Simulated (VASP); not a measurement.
# ZnO in VASP: further runs

ZnO is run at these levels: PBE+D3(BJ); tasks: single point.

Program: VASP 6.6.1. These are calculated values, not measurements. Logs are shortened: lines on timing, memory, paths and dates and some standing lists are left out, and cuts for length are marked.

## 1. The cell of the first run

The cell holds a slab with vacuum, 4 atoms: a = 3.272 Å, b = 3.272 Å, c = 17.500 Å, α = 90.00°, β = 90.00°, γ = 120.00°.

## 2. Single point, PBE+D3(BJ)

Input file INCAR:

```
SYSTEM = ZnO
PREC     = Accurate       ! precision mode
ENCUT    = 520            ! plane-wave cutoff, eV
EDIFF    = 1E-6           ! SCF threshold, eV
ISMEAR   = 0              ! smearing method
SIGMA    = 0.05           ! smearing width, eV
LREAL    = .FALSE.        ! projectors in reciprocal space
LASPH    = .TRUE.         ! aspherical terms in the spheres
NELM     = 120            ! most SCF steps
ALGO     = Normal         ! electronic algorithm
ISIF     = 2              ! what is computed and relaxed
LWAVE    = .FALSE.        ! write WAVECAR
LCHARG   = .TRUE.         ! write CHGCAR
LDIPOL   = .TRUE.       
IDIPOL   = 3            
DIPOL    = 0.5 0.5 0.357
GGA      = PE             ! functional
IVDW     = 12             ! dispersion correction
LELF     = .TRUE.         ! ELF
LVHAR    = .TRUE.       
LVACPOTAV= .TRUE.       
NBANDS   = 26             ! bands
GGA_COMPAT= .FALSE.      
NELMDL   = -8
```

Input file KPOINTS:

```
Automatic mesh
0
G
  9 9 1
  0 0 0
```

Input file POSCAR:

```
ZnO
1.0
    3.2718507611      0.0000000000      0.0000000000
   -1.6359253806      2.8335058765      0.0000000000
    0.0000000000      0.0000000000     17.5000000000
Zn O
2 2
Direct
    0.3333333333      0.6666666667      0.2571428571
    1.0000000000      0.0000000000      0.4571428571
    0.6666666667      0.3333333333      0.2571428571
    1.3333333333     -0.3333333333      0.4571428571
```

Potentials or basis: VASP PAW PBE potentials, release 64 (Zn, O).

Command:

```
$ cat potpaw_PBE.64/Zn/POTCAR potpaw_PBE.64/O/POTCAR > POTCAR
$ mpirun -np 1 vasp_std > vasp.out
```

OUTCAR:

```text
SYSTEM = ZnO
   PREC = Accurate
   ENCUT = 520
   EDIFF = 1E-6
   ISMEAR = 0
   LREAL = .FALSE.
   LASPH = .TRUE.
   NELM = 120
   ISIF = 2
   GGA = PE
   IVDW = 12
   NELMDL = -8
 IVDW          = 12

 ion  position               nearest neighbor table
   1  0.333  0.667  0.257-   3 1.89   3 1.89   3 1.89
   2  0.000  0.000  0.457-   4 1.89   4 1.89   4 1.89
   3  0.667  0.333  0.257-   1 1.89   1 1.89   1 1.89
   4  0.333  0.667  0.457-   2 1.89   2 1.89   2 1.89

  LATTYP: Found a hexagonal cell.
 ALAT       =     3.2718507611
 C/A-ratio  =     5.3486547150

  Lattice vectors:

 A1 = (   3.2718507611,   0.0000000000,   0.0000000000)
 A2 = (  -1.6359253806,   2.8335058765,   0.0000000000)
 A3 = (   0.0000000000,   0.0000000000,  17.5000000000)

Analysis of symmetry for initial positions (statically):
=====================================================================
 Subroutine PRICEL returns:
 Original cell was already a primitive cell.

 Routine SETGRP: Setting up the symmetry group for a
 hexagonal supercell.

 Subroutine GETGRP returns: Found  6 space group operations
 (whereof  6 operations were pure point group operations)
 out of a pool of 24 trial point group operations.

The static configuration has the point symmetry C_3v.

Analysis of symmetry for dynamics (positions and initial velocities):
=====================================================================
 Subroutine PRICEL returns:
 Original cell was already a primitive cell.

 Routine SETGRP: Setting up the symmetry group for a
 hexagonal supercell.

 Subroutine GETGRP returns: Found  6 space group operations
 (whereof  6 operations were pure point group operations)
 out of a pool of 24 trial point group operations.

The dynamic configuration has the point symmetry C_3v.

 Subroutine INISYM returns: Found  6 space group operations
 (whereof  6 operations are pure point group operations),
 and found     1 'primitive' translations

----------------------------------------------------------------------------------------

                                     Primitive cell

  volume of cell :     162.2391

  direct lattice vectors                    reciprocal lattice vectors
     3.271850761  0.000000000  0.000000000     0.305637412  0.176459842  0.000000000
    -1.635925381  2.833505876  0.000000000     0.000000000  0.352919685  0.000000000
     0.000000000  0.000000000 17.500000000     0.000000000  0.000000000  0.057142857

  length of vectors
     3.271850761  3.271850761 17.500000000     0.352919685  0.352919685  0.057142857

  position of ions in fractional coordinates (direct lattice)
     0.333333333  0.666666667  0.257142857
     0.000000000  0.000000000  0.457142857
     0.666666667  0.333333333  0.257142857
     0.333333333  0.666666667  0.457142857

  ion indices of the primitive-cell ions
   primitive index   ion index
                 1           1
                 2           2
                 3           3
                 4           4

----------------------------------------------------------------------------------------

 KPOINTS: Automatic mesh

Automatic generation of k-mesh.
 Grid dimensions read from file:
 generate k-points for:    9    9    1

 Generating k-lattice:

  Cartesian coordinates                     Fractional coordinates (reciprocal lattice)
     0.033959712  0.019606649  0.000000000     0.111111111 -0.000000000  0.000000000
     0.000000000  0.039213298  0.000000000     0.000000000  0.111111111  0.000000000
     0.000000000  0.000000000  0.057142857     0.000000000  0.000000000  1.000000000

  Length of vectors
     0.039213298  0.039213298  0.057142857

  Shift w.r.t. Gamma in fractional coordinates (k-lattice)
     0.000000000  0.000000000  0.000000000

 Subroutine IBZKPT returns following result:
 ===========================================

 Found     12 irreducible k-points:

 Following reciprocal coordinates:
            Coordinates               Weight
  0.000000  0.000000  0.000000      1.000000
  0.111111  0.000000  0.000000      6.000000
  0.222222  0.000000  0.000000      6.000000
  0.333333  0.000000  0.000000      6.000000
  0.444444  0.000000  0.000000      6.000000
  0.111111  0.111111  0.000000      6.000000
  0.222222  0.111111  0.000000     12.000000
  0.333333  0.111111  0.000000     12.000000
  0.444444  0.111111  0.000000      6.000000
  0.222222  0.222222  0.000000      6.000000
  0.333333  0.222222  0.000000     12.000000
  0.333333  0.333333  0.000000      2.000000
   k-points           NKPTS =     12   k-points in BZ     NKDIM =     12   number of bands    NBANDS=     26
   number of dos      NEDOS =    301   number of ions     NIONS =      4
   total plane-waves  NPLWV =  80640
   dimension x,y,z NGX =    24 NGY =   24 NGZ =  140
   dimension x,y,z NGXF=    48 NGYF=   48 NGZF=  280
   ions per type =               2   2
   NGX,Y,Z   is equivalent  to a cutoff of  12.19, 12.19, 13.30 a.u.
   NGXF,Y,Z  is equivalent  to a cutoff of  24.39, 24.39, 26.60 a.u.
 SYSTEM =  ZnO
   PREC   = accura    normal or accurate (medium, high low for compatibility)
   ISTART =      0    job   : 0-new  1-cont  2-samecut
   ICHARG =      2    charge: 1-file 2-atom 10-const
   ISPIN  =      1    spin polarized calculation?
   LNONCOLLINEAR =      F non collinear calculations
   LSORBIT =      F    spin-orbit coupling
   LASPH  =      T    aspherical Exc in radial PAW
   ENCUT  =  520.0 eV  38.22 Ry    6.18 a.u.   6.08  6.08 32.54*2*pi/ulx,y,z
   NELM   =    120;   NELMIN=  2; NELMDL= -8     # of ELM steps
   EDIFF  = 0.1E-05   stopping-criterion for ELM
   LREAL  =      F    real-space projection
   EDIFFG = 0.1E-04   stopping-criterion for IOM
   NSW    =      0    number of steps for IOM
   IBRION =     -1    ionic relax: 0-MD 1-quasi-New 2-CG
   NFREE  =      0    steps in history (QN), initial steepest desc. (CG)
   ISIF   =      2    stress and relaxation
   ISYM   =      2    0-nonsym 1-usesym 2-fastsym
   POTIM  = 0.5000    time-step for ionic-motion
   TEBEG  =    0.0;   TEEND  =   0.0 temperature during run
   PSTRESS=    0.0 pullay stress
   NELECT =      36.0000    total number of electrons
   NUPDOWN=      -1.0000    fix difference up-down
   EMIN   =  10.00;   EMAX   =-10.00  energy-range for DOS
   EFERMI =   0.00;   METHOD = LEGACY
   ISMEAR =     0;   SIGMA  =   0.05  broadening in eV -4-tet -1-fermi 0-gaus
   EFERMI_NEDOS =   21; number of points for ismear=-14 and -15
   IALGO  =     38    algorithm
   IMIX   =      4    mixing-type and parameters
     AMIX     =   0.40;   BMIX     =  1.00
     AMIX_MAG =   1.60;   BMIX_MAG =  1.00
  volume/ion in A,a.u.               =      40.56       273.71
  Fermi-wavevector in a.u.,A,eV,Ry     =   0.991114  1.872935 13.365108  0.982308
  Thomas-Fermi vector in A             =   2.122833
   LORBIT       =      0    0 simple, 1 ext, 2 COOP (PROOUT), +10 PAW based schemes
   GGA     = PE    functional components
   LHFCALC =     F    Hartree Fock is set to
   AEXX    =    0.0000 exact exchange contribution
   IVDW    =    12    specifies the selected vdW correction
   LEPSILON=     F    determine dielectric tensor
   LRPA    =     F    only Hartree local field effects (RPA)
 non-spin polarized calculation
 Gauss-broadening in eV      SIGMA  =   0.05
  energy-cutoff  :      520.00
  volume of cell :      162.24
 maximum number of plane-waves:      4400
   NGX = 13   NGY = 13   NGZ = 65

 number of electron      36.0000060 magnetization

 dipolmoment           0.000000      0.000000     -0.007079 electrons x Angstroem

 Free energy of the ion-electron system (eV)
  ---------------------------------------------------
  ext. energy  EPLUGINS =         0.00000000
  ---------------------------------------------------
  free energy    TOTEN  =       -16.99511723 eV

  energy without entropy =      -16.99511723  energy(sigma->0) =      -16.99511723

 E-fermi :  -2.9968     XC(G=0):  -4.1130

 val. band max:       -3.2551045834   @ k =   0.0000   0.0000   0.0000
 cond. band min:      -2.0456705245   @ k =   0.0000   0.0000   0.0000
 fundamental gap:      1.2094340589
 Fermi energy:        -2.9968233355

 k-point     1 :       0.0000    0.0000    0.0000
  band No.  band energies     occupation
      1     -20.9333      2.00000
      2     -20.7938      2.00000
      3      -9.5547      2.00000
      4      -9.5547      2.00000
      5      -9.4263      2.00000
      6      -9.4263      2.00000
[... 18 lines left out ...]
     25       4.1366      0.00000
     26       6.9730      0.00000

 k-point     2 :       0.1111    0.0000    0.0000
  band No.  band energies     occupation
      1     -20.8776      2.00000
      2     -20.7389      2.00000
      3      -9.5793      2.00000
      4      -9.4713      2.00000
      5      -9.4516      2.00000
      6      -9.3428      2.00000
[... 18 lines left out ...]
     25       4.3118      0.00000
     26       7.0278      0.00000

 k-point     3 :       0.2222    0.0000    0.0000
  band No.  band energies     occupation
      1     -20.7339      2.00000
      2     -20.5969      2.00000
      3      -9.6007      2.00000
      4      -9.4743      2.00000
      5      -9.2384      2.00000
      6      -9.1097      2.00000
[... 18 lines left out ...]
     25       4.8627      0.00000
     26       6.9503      0.00000

 k-point     4 :       0.3333    0.0000    0.0000
  band No.  band energies     occupation
      1     -20.5656      2.00000
      2     -20.4307      2.00000
      3      -9.5272      2.00000
      4      -9.4013      2.00000
      5      -8.9208      2.00000
      6      -8.7917      2.00000
[... 18 lines left out ...]
     25       5.6191      0.00000
     26       5.8514      0.00000
[... 148 lines left out ...]
      1     -20.4921      2.00000
      2     -20.3580      2.00000
      3      -9.4175      2.00000
      4      -9.2907      2.00000
      5      -8.7031      2.00000
      6      -8.6205      2.00000
[... 18 lines left out ...]
     25       5.8559      0.00000
     26       6.1138      0.00000

 k-point    11 :       0.3333    0.2222    0.0000
  band No.  band energies     occupation
      1     -20.4067      2.00000
      2     -20.2736      2.00000
      3      -9.2217      2.00000
      4      -9.0923      2.00000
      5      -8.6605      2.00000
      6      -8.5237      2.00000
[... 18 lines left out ...]
     25       6.1920      0.00000
     26       6.5414      0.00000

 k-point    12 :       0.3333    0.3333    0.0000
  band No.  band energies     occupation
      1     -20.3778      2.00000
      2     -20.2449      2.00000
      3      -9.1136      2.00000
      4      -8.9819      2.00000
      5      -8.6586      2.00000
      6      -8.5249      2.00000
[... 18 lines left out ...]
     25       6.1741      0.00000
     26       6.9784      0.00000

------------------------ aborting loop because EDIFF is reached ----------------------------------------

 Edisp (eV)   -0.47168

 E8    (eV) :    -0.1851

  FORCE on cell =-STRESS in cart. coord.  units (eV):
  Direction    XX          YY          ZZ          XY          YZ          ZX
  --------------------------------------------------------------------------------------
  -------------------------------------------------------------------------------------
  Total       0.50236     0.50236    -0.55655    -0.00000     0.00000     0.00000
  in kB       4.96103     4.96103    -5.49616    -0.00000     0.00000     0.00000
  external pressure =        1.48 kB  Pullay stress =        0.00 kB

 VOLUME and BASIS-vectors are now :
 -----------------------------------------------------------------------------
  energy-cutoff  :      520.00
  volume of cell :      162.24
      direct lattice vectors                 reciprocal lattice vectors
     3.271850761  0.000000000  0.000000000     0.305637412  0.176459842  0.000000000
    -1.635925381  2.833505876  0.000000000     0.000000000  0.352919685  0.000000000
     0.000000000  0.000000000 17.500000000     0.000000000  0.000000000  0.057142857

 POSITION                                       TOTAL-FORCE (eV/Angst)
 -----------------------------------------------------------------------------------
     -0.00000      1.88900      4.50000        -0.000000     -0.000000      0.147006
      0.00000      0.00000      8.00000        -0.000000     -0.000000     -0.119604
      1.63593      0.94450      4.50000         0.000000     -0.000000     -0.001981
     -0.00000      1.88900      8.00000        -0.000000      0.000000     -0.025421
 -----------------------------------------------------------------------------------
    total drift:                                0.000010     -0.000006      0.000004

  FREE ENERGIE OF THE ION-ELECTRON SYSTEM (eV)
  ---------------------------------------------------
  free  energy   TOTEN  =       -17.4667999634 eV

  energy  without entropy=      -17.4667999634  energy(sigma->0) =      -17.46679996

 vacuum level on the upper side and lower side of the slab         1.780         1.918
```

Run time: 90 s. Hardware: 1 thread of Intel Xeon Platinum 8259CL at 2.50GHz (Skylake/Cascade Lake), shared host; peak memory 0.29 GiB.

Results:

| Item | Value |
| --- | --- |
| Free energy | -17.4668 eV |
| Largest force | 0.147 eV/Å |
| Band gap on the k mesh | 1.21 eV, direct |
| Dispersion energy per atom | -0.118 eV |

Forces in eV/Å, atoms in the order of the input:
```
Zn   0.000  0.000  0.147
Zn   0.000  0.000 -0.120
O    0.000  0.000 -0.002
O    0.000  0.000 -0.025
```

Levels at points of the mesh, in eV from the valence-band top:
```tsv
k point	band 14	band 15	band 16	band 17	band 18	band 19	band 20	band 21	band 22	band 23
(0.00, 0.00, 0.00)	-2.27	-0.13	-0.13	0.00	0.00	1.21	2.32	4.51	5.14	5.60
```

## 3. Single point, PBE+D3(BJ)

Input file INCAR:

```
SYSTEM = ZnO
PREC = Accurate
ENCUT = 520
EDIFF = 1E-6
ISMEAR = 0
SIGMA = 0.05
LREAL = .FALSE.
LASPH = .TRUE.
NELM = 120
ALGO = Normal
ISIF = 2
LWAVE = .FALSE.
LCHARG = .FALSE.
LDIPOL = .TRUE.
IDIPOL = 3
DIPOL = 0.5 0.5 0.372
GGA = PE
IVDW = 12
NBANDS = 26
GGA_COMPAT = .FALSE.
NELMDL = -8
```

Input file KPOINTS:

```
regular mesh
0
G
  9 9 1
  0 0 0
```

Input file POSCAR:

```
ZnO
1.0
    3.2718507611      0.0000000000      0.0000000000
   -1.6359253806      2.8335058765      0.0000000000
    0.0000000000      0.0000000000     17.5000000000
Zn O
2 2
Direct
    0.3333333333      0.6666666667      0.2571428571
    1.0000000000      0.0000000000      0.4868571429
    0.6666666667      0.3333333333      0.2571428571
    1.3333333333     -0.3333333333      0.4868571429
```

Potentials or basis: VASP PAW PBE potentials, release 64 (Zn, O).

Command:

```
$ cat potpaw_PBE.64/Zn/POTCAR potpaw_PBE.64/O/POTCAR > POTCAR
$ mpirun -np 1 vasp_std > vasp.out
```

OUTCAR:

```text
SYSTEM = ZnO
   PREC = Accurate
   ENCUT = 520
   EDIFF = 1E-6
   ISMEAR = 0
   LREAL = .FALSE.
   LASPH = .TRUE.
   NELM = 120
   ISIF = 2
   GGA = PE
   IVDW = 12
   NELMDL = -8
 IVDW          = 12

 ion  position               nearest neighbor table
   1  0.333  0.667  0.257-   3 1.89   3 1.89   3 1.89
   2  0.000  0.000  0.487-   4 1.89   4 1.89   4 1.89
   3  0.667  0.333  0.257-   1 1.89   1 1.89   1 1.89
   4  0.333  0.667  0.487-   2 1.89   2 1.89   2 1.89

[... 541 lines left out ...]
  Direction    XX          YY          ZZ          XY          YZ          ZX
  --------------------------------------------------------------------------------------
  -------------------------------------------------------------------------------------
  Total       0.42164     0.42164    -0.45921    -0.00000     0.00000     0.00000
  in kB       4.16389     4.16389    -4.53489    -0.00000     0.00000     0.00000
  external pressure =        1.26 kB  Pullay stress =        0.00 kB

 VOLUME and BASIS-vectors are now :
 -----------------------------------------------------------------------------
  energy-cutoff  :      520.00
  volume of cell :      162.24
      direct lattice vectors                 reciprocal lattice vectors
     3.271850761  0.000000000  0.000000000     0.305637412  0.176459842  0.000000000
    -1.635925381  2.833505876  0.000000000     0.000000000  0.352919685  0.000000000
     0.000000000  0.000000000 17.500000000     0.000000000  0.000000000  0.057142857

 POSITION                                       TOTAL-FORCE (eV/Angst)
 -----------------------------------------------------------------------------------
     -0.00000      1.88900      4.50000        -0.000000      0.000000      0.091088
      0.00000      0.00000      8.52000         0.000000      0.000000     -0.083075
      1.63593      0.94450      4.50000        -0.000000      0.000000      0.011304
     -0.00000      1.88900      8.52000         0.000000     -0.000000     -0.019317
 -----------------------------------------------------------------------------------
    total drift:                                0.000011     -0.000005     -0.001423

  FREE ENERGIE OF THE ION-ELECTRON SYSTEM (eV)
  ---------------------------------------------------
  free  energy   TOTEN  =       -17.4024205237 eV

  energy  without entropy=      -17.4024205237  energy(sigma->0) =      -17.40242052

 vacuum level on the upper side and lower side of the slab         1.702         1.752
```

OSZICAR:

```text
N       E                     dE             d eps       ncg     rms          rms(c)
DAV:   1     0.282670553757E+03    0.28267E+03   -0.16490E+04   624   0.134E+03
DAV:   2     0.233711018775E+02   -0.25930E+03   -0.24525E+03   704   0.318E+02
DAV:   3    -0.199712415746E+02   -0.43342E+02   -0.42910E+02   684   0.134E+02
[... 17 lines left out ...]
DAV:  21    -0.169741791489E+02   -0.73321E-04   -0.53298E-06   596   0.150E-02    0.380E-03
DAV:  22    -0.169742219381E+02   -0.42789E-04   -0.20850E-06   536   0.104E-02    0.359E-03
DAV:  23    -0.169742348732E+02   -0.12935E-04   -0.85407E-07   536   0.745E-03    0.139E-03
DAV:  24    -0.169742377917E+02   -0.29185E-05   -0.27291E-07   480   0.633E-03    0.685E-04
DAV:  25    -0.169742379011E+02   -0.10937E-06   -0.14332E-07   524   0.463E-03
   1 F= -.17402421E+02 E0= -.17402421E+02  d E =-.247807E-13
```

Run time: 89 s. Hardware: 1 thread of Intel Xeon Platinum 8259CL at 2.50GHz (Skylake/Cascade Lake), shared host; peak memory 0.29 GiB.

Results:

```
Free energy                : -17.4024 eV
Largest force              : 0.091 eV/Å
Band gap on the k mesh     : 1.31 eV, direct
Dispersion energy per atom : -0.107 eV
```

Forces in eV/Å, atoms in the order of the input:
```
Zn   0.000  0.000  0.091
Zn   0.000  0.000 -0.083
O    0.000  0.000  0.011
O    0.000  0.000 -0.019
```

## 4. Single point, PBE+D3(BJ)

Input file INCAR:

```
PREC = Accurate ; ENCUT = 520
EDIFF = 1E-6 ; ISMEAR = 0
SIGMA = 0.05 ; LREAL = False
LASPH = True ; NELM = 120
ALGO = Normal ; ISIF = 2
LWAVE = False ; LCHARG = True
LDIPOL = True ; IDIPOL = 3
DIPOL = 0.5 0.5 0.391 ; GGA = PE
IVDW = 12 ; LELF = True
LVHAR = True ; LVACPOTAV = True
NBANDS = 26 ; GGA_COMPAT = False
NELMDL = -8
```

Input file KPOINTS:

```
Automatic mesh
0
Gamma
  9 9 1
```

Input file POSCAR:

```
ZnO
1.0
    3.2718507611      0.0000000000      0.0000000000
   -1.6359253806      2.8335058765      0.0000000000
    0.0000000000      0.0000000000     17.5000000000
Zn O
2 2
Direct
    0.3333333333      0.6666666667      0.2571428571
    1.0000000000      0.0000000000      0.5257142857
    0.6666666667      0.3333333333      0.2571428571
    1.3333333333     -0.3333333333      0.5257142857
```

Command:

```
$ cat potpaw_PBE.64/Zn/POTCAR potpaw_PBE.64/O/POTCAR > POTCAR
$ mpirun -np 1 vasp_std > vasp.out
```

Wall time 70 s (1 thread of Intel Xeon Platinum 8259CL at 2.50GHz (Skylake/Cascade Lake), shared host); peak memory 0.28 GiB.

It converged, with:

```yaml
Free_energy: -17.3501 eV
Largest_force: 0.048 eV/Å
Band_gap_on_the_k_mesh: 1.42 eV, direct
Dispersion_energy_per_atom: -0.097 eV
```

Forces on the atoms (eV/Å):
```
Zn   0.000  0.000  0.048
Zn   0.000  0.000 -0.047
O    0.000  0.000  0.009
O    0.000  0.000 -0.010
```

Levels at points of the mesh, in eV from the valence-band top:
```csv
k point,band 15,band 16,band 17,band 18,band 19,band 20,band 21,band 22
"(0.00, 0.00, 0.00)",-0.01,-0.01,0.00,0.00,1.42,1.95,4.39,5.07
```
